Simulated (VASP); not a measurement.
# NdAlF3 (R-3c) in VASP: single point with PBE+U

Aim: the single point of NdAlF3 with PBE+U.

All numbers are computed with VASP 6.6.1; they aren't measurements. Logs are shortened: lines on timing, memory, paths and dates and some standing lists are left out, and cuts for length are marked.

**1. The cell of the first run**

The structure is trigonal, space group R-3c (No. 167). Conventional cell: a = 5.523 Å, b = 5.523 Å, c = 13.444 Å, α = 90.00°, β = 90.00°, γ = 120.00°. Within 2.6 Å of F (site symmetry 2) lie 2 Al at 1.96 Å and 1 Nd at 2.52 Å. Nd (site symmetry 32) has 12 F at 2.52 to 3.01 Å and 8 Al at 3.36 to 3.38 Å within 3.4 Å. Al (site symmetry -3) has 6 F at 1.96 Å within 2.6 Å.

**2. Single point, PBE+U, collinear spin, ferromagnetic start**

INCAR

```
SYSTEM = NdAlF3
PREC = Accurate
ENCUT = 520
EDIFF = 1E-6
ISMEAR = -5
SIGMA = 0.1
LREAL = .False.
LASPH = .True.
NELM = 150
ALGO = Normal
ISIF = 2
LWAVE = .False.
LCHARG = .True.
ISPIN = 2
MAGMOM = 0 0 0 0 0 0 3 3 0 0
LORBIT = 11
LMAXMIX = 6
LDAU = .True.
LDAUTYPE = 1
LDAUL = -1 3 -1
LDAUU = 0 3.44 0
LDAUJ = 0 0.72 0
LDAUPRINT = 1
GGA = PE
LELF = .True.
LVHAR = .True.
NELECT = 75.0
ISYM = 0
NBANDS = 53
```

KPOINTS

```
regular mesh
0
Gamma
  4 4 4
  0 0 0
```

POSCAR

```
NdAlF3
1.0
    2.7616170000      1.5944254800      4.4813282800
   -2.7616170000      1.5944254800      4.4813282800
    0.0000000000     -3.1888400200      4.4813282800
F Nd Al
6 2 2
Direct
    0.7943000000      0.7057000000      0.2500000000
    0.2500000000      0.7943000000      0.7057000000
    0.7057000000      0.2500000000      0.7943000000
    0.2057000000      0.2943000000      0.7500000000
    0.7500000000      0.2057000000      0.2943000000
    0.2943000000      0.7500000000      0.2057000000
    0.2500000000      0.2500000000      0.2500000000
    0.7500000000      0.7500000000      0.7500000000
    0.0000000000      0.0000000000      0.0000000000
    0.5000000000      0.5000000000      0.5000000000
```

Potentials or basis: VASP PAW PBE potentials, release 64 (F, Nd, Al).

Command:

```sh
$ cat potpaw_PBE.64/F/POTCAR potpaw_PBE.64/Nd/POTCAR potpaw_PBE.64/Al/POTCAR > POTCAR
$ mpirun -np 1 vasp_std > vasp.out
```

OUTCAR:

```text
SYSTEM = NdAlF3
   PREC = Accurate
   ENCUT = 520
   EDIFF = 1E-6
   ISMEAR = -5
   LREAL = .False.
   LASPH = .True.
   NELM = 150
   ISIF = 2
   ISPIN = 2
   LORBIT = 11
   GGA = PE
   NELECT = 75.0
   ISYM = 0

 ion  position               nearest neighbor table
   1  0.794  0.706  0.250-   9 1.96  10 1.96   7 2.52
   2  0.250  0.794  0.706-  10 1.96   9 1.96   7 2.52
   3  0.706  0.250  0.794-   9 1.96  10 1.96   7 2.52
   4  0.206  0.294  0.750-   9 1.96  10 1.96   8 2.52
   5  0.750  0.206  0.294-  10 1.96   9 1.96   8 2.52
   6  0.294  0.750  0.206-   9 1.96  10 1.96   8 2.52
   7  0.250  0.250  0.250-   1 2.52   2 2.52   3 2.52   9 3.36  10 3.36   9 3.38   9 3.38  10 3.38
                            10 3.38   9 3.38  10 3.38
   8  0.750  0.750  0.750-   4 2.52   5 2.52   6 2.52   9 3.36  10 3.36  10 3.38  10 3.38   9 3.38
                             9 3.38  10 3.38   9 3.38
   9  0.000  0.000  0.000-   3 1.96   6 1.96   5 1.96   2 1.96   1 1.96   4 1.96   7 3.36   8 3.36
                             8 3.38   8 3.38   7 3.38   7 3.38   8 3.38   7 3.38
  10  0.500  0.500  0.500-   2 1.96   5 1.96   3 1.96   6 1.96   1 1.96   4 1.96   7 3.36   8 3.36
                             7 3.38   7 3.38   8 3.38   8 3.38   7 3.38   8 3.38

IMPORTANT INFORMATION: All symmetrisations will be switched off!
NOSYMM: (Re-)initialisation of all symmetry stuff for point group C_1.

----------------------------------------------------------------------------------------

                                     Primitive cell

  volume of cell :     118.3926

  direct lattice vectors                    reciprocal lattice vectors
     2.761617000  1.594425480  4.481328280     0.181053347  0.104531099  0.074382623
    -2.761617000  1.594425480  4.481328280    -0.181053347  0.104531099  0.074382623
     0.000000000 -3.188840020  4.481328280     0.000000000 -0.209062198  0.074382878

  length of vectors
     5.500093110  5.500093110  5.500091256     0.221900517  0.221900517  0.221900463

  position of ions in fractional coordinates (direct lattice)
     0.794300000  0.705700000  0.250000000
     0.250000000  0.794300000  0.705700000
     0.705700000  0.250000000  0.794300000
     0.205700000  0.294300000  0.750000000
     0.750000000  0.205700000  0.294300000
     0.294300000  0.750000000  0.205700000
     0.250000000  0.250000000  0.250000000
     0.750000000  0.750000000  0.750000000
     0.000000000  0.000000000  0.000000000
     0.500000000  0.500000000  0.500000000

  ion indices of the primitive-cell ions
   primitive index   ion index
                 1           1
                 2           2
                 3           3
                 4           4
                 5           5
                 6           6
                 7           7
                 8           8
[... 180 lines left out ...]
 -0.0000  0.0005  0.0000  0.0000  0.0022  0.0000 -0.0000
  0.0000 -0.0000  0.0005 -0.0000  0.0000  0.0009 -0.0000
 -0.0001  0.0000  0.0000  0.0000 -0.0000 -0.0000  0.0036

 occupancies and eigenvectors

  o =  0.0007  v =  0.0000  0.0000  0.0000  0.0000  0.0000  0.0000  0.0000 -0.0354  0.1473  0.0303  0.9865 -0.0524 -0.0063 -0.0085      0.0000  0.0000  0.0000  0.0000  0.0000  0.0000  0.0000  0.0000  0.0000  0.0000  0.0000  0.0000  0.0000  0.0000
  o =  0.0008  v =  0.0000  0.0000  0.0000  0.0000  0.0000  0.0000  0.0000 -0.0377 -0.5523  0.2289  0.0802  0.2088 -0.7688 -0.0006      0.0000  0.0000  0.0000  0.0000  0.0000  0.0000  0.0000  0.0000  0.0000  0.0000  0.0000  0.0000  0.0000  0.0000
  o =  0.0008  v =  0.0000  0.0000  0.0000  0.0000  0.0000  0.0000  0.0000  0.2752  0.7137  0.1991 -0.1195 -0.2486 -0.5469  0.0048      0.0000  0.0000  0.0000  0.0000  0.0000  0.0000  0.0000  0.0000  0.0000  0.0000  0.0000  0.0000  0.0000  0.0000
  o =  0.0008  v =  0.0000  0.0000  0.0000  0.0000  0.0000  0.0000  0.0000 -0.9597  0.2177  0.0492 -0.0740 -0.0862 -0.1257 -0.0224      0.0000  0.0000  0.0000  0.0000  0.0000  0.0000  0.0000  0.0000  0.0000  0.0000  0.0000  0.0000  0.0000  0.0000
  o =  0.0024  v =  0.0000  0.0000  0.0000  0.0000  0.0000  0.0000  0.0000  0.0090 -0.3409  0.0406  0.0001 -0.9392  0.0014  0.0006      0.0000  0.0000  0.0000  0.0000  0.0000  0.0000  0.0000  0.0000  0.0000  0.0000  0.0000  0.0000  0.0000  0.0000
  o =  0.0024  v =  0.0000  0.0000  0.0000  0.0000  0.0000  0.0000  0.0000 -0.0019  0.0179 -0.9502  0.0219 -0.0481 -0.3065  0.0017      0.0000  0.0000  0.0000  0.0000  0.0000  0.0000  0.0000  0.0000  0.0000  0.0000  0.0000  0.0000  0.0000  0.0000
  o =  0.0027  v =  0.0004  0.3188 -0.5663 -0.0020  0.7150 -0.2580  0.0003  0.0000  0.0000  0.0000  0.0000  0.0000  0.0000  0.0000      0.0000  0.0000  0.0000  0.0000  0.0000  0.0000  0.0000  0.0000  0.0000  0.0000  0.0000  0.0000  0.0000  0.0000
  o =  0.0027  v = -0.0004  0.2565  0.7137  0.0016  0.5669  0.3217 -0.0011  0.0000  0.0000  0.0000  0.0000  0.0000  0.0000  0.0000      0.0000  0.0000  0.0000  0.0000  0.0000  0.0000  0.0000  0.0000  0.0000  0.0000  0.0000  0.0000  0.0000  0.0000
  o =  0.0036  v =  0.0000  0.0000  0.0000  0.0000  0.0000  0.0000  0.0000 -0.0231  0.0025  0.0021  0.0074 -0.0005 -0.0003  0.9997      0.0000  0.0000  0.0000  0.0000  0.0000  0.0000  0.0000  0.0000  0.0000  0.0000  0.0000  0.0000  0.0000  0.0000
  o =  0.0043  v =  0.0073 -0.0009  0.0010  0.0001  0.0009  0.0001  1.0000  0.0000  0.0000  0.0000  0.0000  0.0000  0.0000  0.0000      0.0000  0.0000  0.0000  0.0000  0.0000  0.0000  0.0000  0.0000  0.0000  0.0000  0.0000  0.0000  0.0000  0.0000
  o =  0.9481  v =  0.0055 -0.6227 -0.2995  0.0055  0.2807  0.6661 -0.0007  0.0000  0.0000  0.0000  0.0000  0.0000  0.0000  0.0000      0.0000  0.0000  0.0000  0.0000  0.0000  0.0000  0.0000  0.0000  0.0000  0.0000  0.0000  0.0000  0.0000  0.0000
  o =  0.9482  v =  0.0010  0.6670 -0.2834  0.0007 -0.2976  0.6215  0.0011  0.0000  0.0000  0.0000  0.0000  0.0000  0.0000  0.0000      0.0000  0.0000  0.0000  0.0000  0.0000  0.0000  0.0000  0.0000  0.0000  0.0000  0.0000  0.0000  0.0000  0.0000
  o =  0.9505  v =  0.7164  0.0042  0.0014  0.6977 -0.0015 -0.0065 -0.0053  0.0000  0.0000  0.0000  0.0000  0.0000  0.0000  0.0000      0.0000  0.0000  0.0000  0.0000  0.0000  0.0000  0.0000  0.0000  0.0000  0.0000  0.0000  0.0000  0.0000  0.0000
  o =  0.9722  v = -0.6977  0.0003 -0.0020  0.7164  0.0004 -0.0009  0.0050  0.0000  0.0000  0.0000  0.0000  0.0000  0.0000  0.0000      0.0000  0.0000  0.0000  0.0000  0.0000  0.0000  0.0000  0.0000  0.0000  0.0000  0.0000  0.0000  0.0000  0.0000

 number of electron      75.0000026 magnetization       9.0230383

 Free energy of the ion-electron system (eV)
  ---------------------------------------------------
  ext. energy  EPLUGINS =         0.00000000
  ---------------------------------------------------
  free energy    TOTEN  =       -60.90694410 eV

  energy without entropy =      -60.90694410  energy(sigma->0) =      -60.90694410

 E-fermi :   9.9452     XC(G=0): -11.1467

 val. band max:       10.2852849211   @ k =   0.2500  -0.2500   0.5000
 cond. band min:       9.6190151764   @ k =   0.5000  -0.0000  -0.0000
 fundamental gap:     -0.6662697447
 Fermi energy:         9.9452163590

 spin component 1

 k-point     1 :       0.0000    0.0000    0.0000
  band No.  band energies     occupation
      1     -27.8869      1.00000
      2     -27.7275      1.00000
      3     -19.5164      1.00000
      4     -19.0070      1.00000
      5     -19.0063      1.00000
      6     -18.9563      1.00000
[... 2489 lines left out ...]
     48      14.0065      0.00000
     49      14.0768      0.00000

 [... further k-points ...]

 [bands above 49 left out]

------------------------ aborting loop because EDIFF is reached ----------------------------------------

  FORCE on cell =-STRESS in cart. coord.  units (eV):
  Direction    XX          YY          ZZ          XY          YZ          ZX
  --------------------------------------------------------------------------------------
  -------------------------------------------------------------------------------------
  Total       14.6636524     14.6815988     11.3000895      0.0189485     -0.0062924      0.0162963
  in kB      198.4394656    198.6823295    152.9212278      0.2564253     -0.0851533      0.2205331
  external PRESSURE =     183.3476743 kB  Pullay stress =       0.0000000 kB

 VOLUME and BASIS-vectors are now :
 -----------------------------------------------------------------------------
  energy-cutoff  :      520.00
  volume of cell :      118.39
      direct lattice vectors                 reciprocal lattice vectors
     2.761617000  1.594425480  4.481328280     0.181053347  0.104531099  0.074382623
    -2.761617000  1.594425480  4.481328280    -0.181053347  0.104531099  0.074382623
     0.000000000 -3.188840020  4.481328280     0.000000000 -0.209062198  0.074382878

 POSITION                                       TOTAL-FORCE (eV/Angst)
 -----------------------------------------------------------------------------------
      0.24468      1.59443      7.84232        -0.188566      0.025378      0.011272
     -1.50315     -0.58531      7.84232         0.071132     -0.175463      0.012449
      1.25847     -1.00910      7.84232         0.114705      0.148113      0.011952
     -0.24468     -1.59442      5.60166         0.245121     -0.025754     -0.012568
      1.50315      0.58532      5.60166        -0.099377      0.224984     -0.013745
     -1.25847      1.00911      5.60166        -0.143517     -0.197162     -0.013151
      0.00000      0.00000      3.36100         0.000251     -0.000191      0.004234
      0.00000      0.00001     10.08299        -0.000078     -0.000112     -0.002447
      0.00000      0.00000      0.00000         0.000021      0.000116      0.031584
      0.00000      0.00001      6.72199         0.000308      0.000092     -0.029580
 -----------------------------------------------------------------------------------
    total drift:                                0.000143     -0.000091      0.000448

  FREE ENERGIE OF THE ION-ELECTRON SYSTEM (eV)
  ---------------------------------------------------
  free  energy   TOTEN  =       -60.9069441009 eV

  energy  without entropy=      -60.9069441009  energy(sigma->0) =      -60.90694410

 total charge

# of ion       s       p       d       f       tot
--------------------------------------------------
    1        1.769   4.355   0.000   0.000   6.123
    2        1.769   4.355   0.000   0.000   6.123
    3        1.769   4.354   0.000   0.000   6.123
    4        1.768   4.355   0.000   0.000   6.123
    5        1.768   4.355   0.000   0.000   6.123
    6        1.768   4.355   0.000   0.000   6.123
    7        1.993   5.596   0.280   3.841  11.711
    8        1.992   5.591   0.280   3.828  11.692
    9        0.472   0.258   0.000   0.000   0.729
   10        0.470   0.260   0.000   0.000   0.730
--------------------------------------------------
tot         15.538  37.833   0.560   7.669  61.600

 magnetization (x)

# of ion       s       p       d       f       tot
--------------------------------------------------
    1        0.009   0.005   0.000   0.000   0.014
    2        0.009   0.005   0.000   0.000   0.014
    3        0.009   0.005   0.000   0.000   0.014
    4        0.009   0.006   0.000   0.000   0.015
    5        0.009   0.006   0.000   0.000   0.015
    6        0.009   0.006   0.000   0.000   0.015
    7       -0.011  -0.127   0.163   3.820   3.844
    8       -0.012  -0.127   0.160   3.807   3.829
    9       -0.011   0.015   0.000   0.000   0.004
   10        0.052   0.014   0.000   0.000   0.066
--------------------------------------------------
tot          0.070  -0.193   0.323   7.627   7.828
```

It took 23 min on 1 thread of Intel Xeon Platinum 8488C (Sapphire Rapids), shared host; peak memory 0.55 GiB.

Results:

| Property | Result |
| --- | --- |
| Free energy | -60.9069 eV |
| Largest force | 0.247 eV/Å |
| Net moment | 9.02 μB per cell |
| Site moments | F +0.01; Nd +3.84, +3.83; Al +0.00, +0.07 μB |
| Valence electrons inside the program's atomic spheres | F 6.12; Nd 11.71, 11.69; Al 0.73 |

Forces in eV/Å, atoms in the order of the input:
```
F   -0.189  0.025  0.011
F    0.071 -0.175  0.012
F    0.115  0.148  0.012
F    0.245 -0.026 -0.013
F   -0.099  0.225 -0.014
F   -0.144 -0.197 -0.013
Nd   0.000  0.000  0.004
Nd   0.000  0.000 -0.002
Al   0.000  0.000  0.032
Al   0.000  0.000 -0.030
```

Levels at points of the mesh, in eV from the Fermi level:
Spin up:
| k point | band 40 | band 41 | band 42 | band 43 | band 44 | band 45 |
| --- | --- | --- | --- | --- | --- | --- |
| (0.00, 0.00, 0.00) | -1.01 | -0.93 | -0.91 | -0.91 | -0.69 | -0.47 |
| (0.50, 0.00, 0.00) | -0.99 | -0.69 | -0.63 | 0.63 | 0.68 | 0.78 |
| (0.00, 0.50, 0.00) | -0.99 | -0.69 | -0.63 | 0.62 | 0.68 | 0.78 |
| (0.00, 0.00, 0.50) | -0.99 | -0.69 | -0.63 | 0.63 | 0.68 | 0.78 |
| (0.50, 0.50, 0.00) | -0.93 | -0.26 | 0.14 | 0.19 | 0.29 | 1.25 |
| (0.50, 0.00, 0.50) | -0.93 | -0.26 | 0.14 | 0.19 | 0.29 | 1.25 |
| (0.00, 0.50, 0.50) | -0.93 | -0.26 | 0.14 | 0.19 | 0.29 | 1.25 |
| (0.50, 0.50, 0.50) | -0.98 | -0.68 | -0.58 | 0.77 | 0.78 | 0.81 |
Spin down:
```
           k point  band 31  band 32  band 33  band 34  band 35  band 36
(0.00, 0.00, 0.00)    -9.21    -9.21    -2.86    -0.13    -0.01    -0.01
(0.50, 0.00, 0.00)    -9.29    -9.29    -0.38    -0.33     1.44     1.46
(0.00, 0.50, 0.00)    -9.29    -9.29    -0.38    -0.33     1.44     1.46
(0.00, 0.00, 0.50)    -9.29    -9.29    -0.38    -0.33     1.44     1.46
(0.50, 0.50, 0.00)    -9.56    -9.11    -0.04     0.63     0.94     1.28
(0.50, 0.00, 0.50)    -9.56    -9.11    -0.04     0.63     0.94     1.28
(0.00, 0.50, 0.50)    -9.56    -9.11    -0.04     0.63     0.94     1.28
(0.50, 0.50, 0.50)    -9.46    -9.46    -0.39    -0.33     1.51     1.51
```

Eigenvalues of the final occupation matrices:
| site | spin | trace | eigenvalues |
| --- | --- | --- | --- |
| site 7 f | 1 | 3.84 | 0.00 0.00 0.00 0.95 0.96 0.96 0.96 |
| site 7 f | 2 | 0.01 | 0.00 0.00 0.00 0.00 0.00 0.00 0.00 |
| site 8 f | 1 | 3.83 | 0.00 0.00 0.00 0.95 0.95 0.95 0.97 |
| site 8 f | 2 | 0.01 | 0.00 0.00 0.00 0.00 0.00 0.00 0.00 |

Caveat: the cell carries a net charge on a neutralising background, which shifts energy and pressure; the cell is charged against a uniform background, so pressure and absolute levels hang on convention; the magnetic or orbital state may not be the lowest; spin-orbit coupling is left out, which moves the levels of the heavy elements; tetrahedron occupations give inexact forces and stress in metals.
